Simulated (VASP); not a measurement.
A run of VASP 6.6.1 is set up as follows.

The input INCAR:

```
SYSTEM = Ti
  PREC = Accurate
  ENCUT = 500
  EDIFF = 1E-6
  ISMEAR = 0
  SIGMA = 0.15
  LREAL = .FALSE.
  LASPH = .TRUE.
  NELM = 120
  ALGO = Normal
  ISIF = 2
  LWAVE = .FALSE.
  LCHARG = .TRUE.
  GGA = CA
  LELF = .TRUE.
  LVHAR = .TRUE.
  NBANDS = 45
  GGA_COMPAT = .FALSE.
```

KPOINTS

```
regular mesh
0
G
  15 15 4
  0 0 0
```

POSCAR

```
Ti
1.0
   -2.0005327140     -2.0005327140      0.0000000000
    2.0005327140     -2.0005327140      0.0000000000
   -0.3334221190     -0.3334221190     12.4031962838
Ti
6
Direct
   -0.1478480442      0.0000000000      0.8870882651
    0.4865617125      0.5000000000      0.0806297249
   -0.0403202388      0.0000000000      0.2419214329
    0.4327978098      0.5000000000      0.4032131410
   -0.0940841415      0.0000000000      0.5645048490
    0.3790339072      0.5000000000      0.7257965571
```

Potentials or basis: VASP PAW LDA potentials, release 64 (Ti_sv).

Run with:

```sh
$ cat potpaw_LDA.64/Ti_sv/POTCAR > POTCAR
$ mpirun -np 1 vasp_std > vasp.out
```

(1) What does it give for the pressure?

(2) Predict the band gap on the k mesh.

(3) Predict the largest force.

## Answers

(1) -3.0 GPa.

(2) zero (bands 36 and 37 overlap by 0.83 eV).

(3) 0.298 eV/Å.

Caveat: the cell differs from its parent crystal (the part above a cut slid along it).

The LDA single point behind this (6 atoms in its input) needed 37 min of wall time on one MPI rank of Intel Xeon 8259CL. The host was shared with other jobs, which can slow a run.
